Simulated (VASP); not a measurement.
# MoS2 in VASP: single point with r2SCAN+rVV10

Aim: the single point of MoS2 with r2SCAN+rVV10.

Program: VASP 6.6.1. These are calculated values, not measurements. Logs are shortened: lines on timing, memory, paths and dates and some standing lists are left out, and cuts for length are marked.

### 1 The cell of the first run

The cell holds a slab with vacuum, 3 atoms: a = 3.175 Å, b = 3.175 Å, c = 21.320 Å, α = 90.00°, β = 90.00°, γ = 120.00°.

### 2 Single point, r2SCAN+rVV10

POSCAR reads:

```
MoS2
1.0
    3.1753882947      0.0000000000      0.0000000000
   -1.5876941474      2.7499669301      0.0000000000
    0.0000000000      0.0000000000     21.3200000000
S Mo
2 1
Direct
    0.6666666667      0.3333333333      0.3524755082
    0.6666666667      0.3333333333      0.4983993567
    0.3333333333      0.6666666667      0.4253762141
```

INCAR.step1 reads:

```
SYSTEM = MoS2
PREC = Accurate
ENCUT = 440
ISMEAR = 0
SIGMA = 0.04
LREAL = .FALSE.
LASPH = .TRUE.
NELM = 120
LDIPOL = .TRUE.
IDIPOL = 3
DIPOL = 0.5 0.5 0.425
NBANDS = 20
GGA = PE
ALGO = Normal
EDIFF = 1E-5
LWAVE = .TRUE.
LCHARG = .FALSE.
GGA_COMPAT = .FALSE.
NELMDL = -8
```

INCAR.step2 reads:

```
SYSTEM = MoS2
PREC = Accurate
ENCUT = 440
EDIFF = 1E-6
ISMEAR = 0
SIGMA = 0.04
LREAL = .FALSE.
LASPH = .TRUE.
NELM = 120
ALGO = Normal
ISIF = 2
LWAVE = .FALSE.
LCHARG = .FALSE.
LDIPOL = .TRUE.
IDIPOL = 3
DIPOL = 0.5 0.5 0.425
METAGGA = R2SCAN
LMIXTAU = .TRUE.
LUSE_VDW = .TRUE.
IVDW_NL = 2
BPARAM = 11.95
CPARAM = 0.0093
NBANDS = 20
ISTART = 1
GGA_COMPAT = .FALSE.
```

KPOINTS reads:

```
Automatic mesh
0
G
  12 12 1
  0 0 0
```

Potentials or basis: VASP PAW PBE potentials, release 64 (S, Mo_sv).

The run is started by

```bash
$ cat potpaw_PBE.64/S/POTCAR potpaw_PBE.64/Mo_sv/POTCAR > POTCAR
$ cp INCAR.step1 INCAR
$ mpirun -np 1 vasp_std > vasp.out
$ cp INCAR.step2 INCAR
$ mpirun -np 1 vasp_std > vasp.out
```

OUTCAR:

```text
SYSTEM = MoS2
   PREC = Accurate
   ENCUT = 440
   EDIFF = 1E-6
   ISMEAR = 0
   LREAL = .FALSE.
   LASPH = .TRUE.
   NELM = 120
   ISIF = 2
   METAGGA = R2SCAN
   IVDW_NL = 2
   BPARAM = 11.95
   ISTART = 1

 ion  position               nearest neighbor table
   1  0.667  0.333  0.352-   3 2.40   3 2.40   3 2.40
   2  0.667  0.333  0.498-   3 2.41   3 2.41   3 2.41
   3  0.333  0.667  0.425-   1 2.40   1 2.40   1 2.40   2 2.41   2 2.41   2 2.41

  LATTYP: Found a hexagonal cell.
 ALAT       =     3.1753882947
 C/A-ratio  =     6.7141395072

  Lattice vectors:

 A1 = (   3.1753882947,   0.0000000000,   0.0000000000)
 A2 = (  -1.5876941474,   2.7499669301,   0.0000000000)
 A3 = (   0.0000000000,   0.0000000000,  21.3200000000)

Analysis of symmetry for initial positions (statically):
=====================================================================
 Subroutine PRICEL returns:
 Original cell was already a primitive cell.

 Routine SETGRP: Setting up the symmetry group for a
 hexagonal supercell.

 Subroutine GETGRP returns: Found  6 space group operations
 (whereof  6 operations were pure point group operations)
 out of a pool of 24 trial point group operations.

The static configuration has the point symmetry C_3v.

Analysis of symmetry for dynamics (positions and initial velocities):
=====================================================================
 Subroutine PRICEL returns:
 Original cell was already a primitive cell.

 Routine SETGRP: Setting up the symmetry group for a
 hexagonal supercell.

 Subroutine GETGRP returns: Found  6 space group operations
 (whereof  6 operations were pure point group operations)
 out of a pool of 24 trial point group operations.

The dynamic configuration has the point symmetry C_3v.

 Subroutine INISYM returns: Found  6 space group operations
 (whereof  6 operations are pure point group operations),
 and found     1 'primitive' translations

----------------------------------------------------------------------------------------

                                     Primitive cell

  volume of cell :     186.1708

  direct lattice vectors                    reciprocal lattice vectors
     3.175388295  0.000000000  0.000000000     0.314922116  0.181820368  0.000000000
    -1.587694147  2.749966930  0.000000000     0.000000000  0.363640737  0.000000000
     0.000000000  0.000000000 21.320000000     0.000000000  0.000000000  0.046904315

  length of vectors
     3.175388295  3.175388295 21.320000000     0.363640737  0.363640737  0.046904315

  position of ions in fractional coordinates (direct lattice)
     0.666666667  0.333333333  0.352475508
     0.666666667  0.333333333  0.498399357
     0.333333333  0.666666667  0.425376214

  ion indices of the primitive-cell ions
   primitive index   ion index
                 1           1
                 2           2
                 3           3

----------------------------------------------------------------------------------------

 KPOINTS: Automatic mesh

Automatic generation of k-mesh.
 Grid dimensions read from file:
 generate k-points for:   12   12    1

 Generating k-lattice:

  Cartesian coordinates                     Fractional coordinates (reciprocal lattice)
     0.026243510  0.015151697  0.000000000     0.083333333  0.000000000  0.000000000
     0.000000000  0.030303395  0.000000000     0.000000000  0.083333333  0.000000000
     0.000000000  0.000000000  0.046904315     0.000000000  0.000000000  1.000000000

  Length of vectors
     0.030303395  0.030303395  0.046904315

  Shift w.r.t. Gamma in fractional coordinates (k-lattice)
     0.000000000  0.000000000  0.000000000

 Subroutine IBZKPT returns following result:
 ===========================================

 Found     19 irreducible k-points:

 Following reciprocal coordinates:
            Coordinates               Weight
  0.000000  0.000000  0.000000      1.000000
  0.083333  0.000000  0.000000      6.000000
  0.166667 -0.000000  0.000000      6.000000
  0.250000  0.000000  0.000000      6.000000
  0.333333 -0.000000  0.000000      6.000000
  0.416667 -0.000000  0.000000      6.000000
[... 11 lines left out ...]
  0.333333  0.250000  0.000000     12.000000
  0.333333  0.333333  0.000000      2.000000
   k-points           NKPTS =     19   k-points in BZ     NKDIM =     19   number of bands    NBANDS=     20
   number of dos      NEDOS =    301   number of ions     NIONS =      3
   total plane-waves  NPLWV =  86400
   dimension x,y,z NGX =    24 NGY =   24 NGZ =  150
   dimension x,y,z NGXF=    48 NGYF=   48 NGZF=  300
   ions per type =               2   1
   NGX,Y,Z   is equivalent  to a cutoff of  12.57, 12.57, 11.70 a.u.
   NGXF,Y,Z  is equivalent  to a cutoff of  25.13, 25.13, 23.39 a.u.
 SYSTEM =  MoS2
   PREC   = accura    normal or accurate (medium, high low for compatibility)
   ISTART =      1    job   : 0-new  1-cont  2-samecut
   ICHARG =      0    charge: 1-file 2-atom 10-const
   ISPIN  =      1    spin polarized calculation?
   LNONCOLLINEAR =      F non collinear calculations
   LSORBIT =      F    spin-orbit coupling
   LASPH  =      T    aspherical Exc in radial PAW
   ENCUT  =  440.0 eV  32.34 Ry    5.69 a.u.   5.43  5.43 36.46*2*pi/ulx,y,z
   NELM   =    120;   NELMIN=  2; NELMDL=  0     # of ELM steps
   EDIFF  = 0.1E-05   stopping-criterion for ELM
   LREAL  =      F    real-space projection
   EDIFFG = 0.1E-04   stopping-criterion for IOM
   NSW    =      0    number of steps for IOM
   IBRION =     -1    ionic relax: 0-MD 1-quasi-New 2-CG
   NFREE  =      0    steps in history (QN), initial steepest desc. (CG)
   ISIF   =      2    stress and relaxation
   ISYM   =      2    0-nonsym 1-usesym 2-fastsym
   POTIM  = 0.5000    time-step for ionic-motion
   TEBEG  =    0.0;   TEEND  =   0.0 temperature during run
   PSTRESS=    0.0 pullay stress
   NELECT =      26.0000    total number of electrons
   NUPDOWN=      -1.0000    fix difference up-down
   EMIN   =  10.00;   EMAX   =-10.00  energy-range for DOS
   EFERMI =   0.00;   METHOD = LEGACY
   ISMEAR =     0;   SIGMA  =   0.04  broadening in eV -4-tet -1-fermi 0-gaus
   EFERMI_NEDOS =   21; number of points for ismear=-14 and -15
   IALGO  =     38    algorithm
   IMIX   =      4    mixing-type and parameters
     AMIX     =   0.40;   BMIX     =  1.00
     AMIX_MAG =   1.60;   BMIX_MAG =  1.00
  volume/ion in A,a.u.               =      62.06       418.78
  Fermi-wavevector in a.u.,A,eV,Ry     =   0.849367  1.605071  9.815576  0.721424
  Thomas-Fermi vector in A             =   1.965177
   LORBIT       =      0    0 simple, 1 ext, 2 COOP (PROOUT), +10 PAW based schemes
   METAGGA = R2SCAN    functional components
   LHFCALC =     F    Hartree Fock is set to
   AEXX    =    0.0000 exact exchange contribution
   IVDW_NL    =     2    kernel type
   BPARAM     =11.9500
   IVDW    =     0    specifies the selected vdW correction
   LEPSILON=     F    determine dielectric tensor
   LRPA    =     F    only Hartree local field effects (RPA)
 non-spin polarized calculation
 Gauss-broadening in eV      SIGMA  =   0.04
  energy-cutoff  :      440.00
  volume of cell :      186.17
 maximum number of plane-waves:      3997
 NGX is ok and might be reduce to    24
   NGX = 11   NGY = 11   NGZ = 73

 number of electron      25.9999994 magnetization

 dipolmoment           0.000000      0.000000     -0.000079 electrons x Angstroem

 Free energy of the ion-electron system (eV)
  ---------------------------------------------------
  ext. energy  EPLUGINS =         0.00000000
  ---------------------------------------------------
  free energy    TOTEN  =       -44.35077620 eV

  energy without entropy =      -44.35077620  energy(sigma->0) =      -44.35077620

 E-fermi :  -2.1601     XC(G=0):  -3.6428

 val. band max:       -2.4374612591   @ k =   0.0000   0.0000   0.0000
 cond. band min:      -0.6751011435   @ k =   0.3333   0.3333   0.0000
 fundamental gap:      1.7623601156
 Fermi energy:        -2.1601258204

 k-point     1 :       0.0000    0.0000    0.0000
  band No.  band energies     occupation
      1     -65.2480      2.00000
      2     -38.6682      2.00000
      3     -38.4480      2.00000
      4     -38.4480      2.00000
      5     -17.2626      2.00000
      6     -15.8629      2.00000
[... 12 lines left out ...]
     19       3.7230      0.00000
     20       4.1465      0.00000

 k-point     2 :       0.0833    0.0000    0.0000
  band No.  band energies     occupation
      1     -65.2452      2.00000
      2     -38.6625      2.00000
      3     -38.4762      2.00000
      4     -38.4543      2.00000
      5     -17.1545      2.00000
      6     -15.8203      2.00000
[... 12 lines left out ...]
     19       3.8600      0.00000
     20       4.3567      0.00000

 k-point     3 :       0.1667   -0.0000    0.0000
  band No.  band energies     occupation
      1     -65.2373      2.00000
      2     -38.6469      2.00000
      3     -38.5526      2.00000
      4     -38.4717      2.00000
      5     -16.8472      2.00000
      6     -15.6996      2.00000
[... 12 lines left out ...]
     19       4.2624      0.00000
     20       4.7854      0.00000

 k-point     4 :       0.2500    0.0000    0.0000
  band No.  band energies     occupation
      1     -65.2266      2.00000
      2     -38.6557      2.00000
      3     -38.6257      2.00000
      4     -38.4953      2.00000
      5     -16.3933      2.00000
      6     -15.5230      2.00000
[... 314 lines left out ...]
 k-point    18 :       0.3333    0.2500    0.0000
  band No.  band energies     occupation
      1     -65.2011      2.00000
      2     -38.7871      2.00000
      3     -38.6612      2.00000
      4     -38.5752      2.00000
      5     -15.0972      2.00000
      6     -14.9948      2.00000
[... 12 lines left out ...]
     19       6.2677      0.00000
     20       7.4659      0.00000

 k-point    19 :       0.3333    0.3333    0.0000
  band No.  band energies     occupation
      1     -65.1997      2.00000
      2     -38.7567      2.00000
      3     -38.7087      2.00000
      4     -38.5723      2.00000
      5     -15.0154      2.00000
      6     -14.9539      2.00000
[... 12 lines left out ...]
     19       5.6830      0.00000
     20       7.7774      0.00000

------------------------ aborting loop because EDIFF is reached ----------------------------------------

 vacuum level on the upper side and lower side of the slab       (xc-potential included)        -0.021        -0.020

  FORCE on cell =-STRESS in cart. coord.  units (eV):
  Direction    XX          YY          ZZ          XY          YZ          ZX
  --------------------------------------------------------------------------------------
  -------------------------------------------------------------------------------------
  Total       -0.0816283     -0.0816283     -0.0656262      0.0000000      0.0000000      0.0000000
  in kB       -0.7024894     -0.7024894     -0.5647764      0.0000000      0.0000000      0.0000000
  external PRESSURE =      -0.6565851 kB  Pullay stress =       0.0000000 kB

 VOLUME and BASIS-vectors are now :
 -----------------------------------------------------------------------------
  energy-cutoff  :      440.00
  volume of cell :      186.17
      direct lattice vectors                 reciprocal lattice vectors
     3.175388295  0.000000000  0.000000000     0.314922116  0.181820368  0.000000000
    -1.587694147  2.749966930  0.000000000     0.000000000  0.363640737  0.000000000
     0.000000000  0.000000000 21.320000000     0.000000000  0.000000000  0.046904315

 POSITION                                       TOTAL-FORCE (eV/Angst)
 -----------------------------------------------------------------------------------
      1.58769      0.91666      7.51478         0.000000      0.000000     -0.017851
      1.58769      0.91666     10.62587        -0.000000      0.000000     -0.023508
     -0.00000      1.83331      9.06902         0.000000      0.000000      0.041359
 -----------------------------------------------------------------------------------
    total drift:                                0.000001      0.000001      0.001320

  FREE ENERGIE OF THE ION-ELECTRON SYSTEM (eV)
  ---------------------------------------------------
  free  energy   TOTEN  =       -44.3507761984 eV

  energy  without entropy=      -44.3507761984  energy(sigma->0) =      -44.35077620

 vacuum level on the upper side and lower side of the slab         3.696         3.695
```

It took 8 min on 1 thread of Intel Xeon 8481C, shared host; peak memory 0.63 GiB.

What came out:

- Free energy: -44.3508 eV
- Largest force: 0.041 eV/Å
- Band gap on the k mesh: 1.76 eV (least direct gap 1.81 eV)

Forces on the atoms (eV/Å):
```
S    0.000  0.000 -0.018
S    0.000  0.000 -0.024
Mo   0.000  0.000  0.041
```

Caveat: the PAW data sets were made with another functional, which shifts forces and pressure a little.
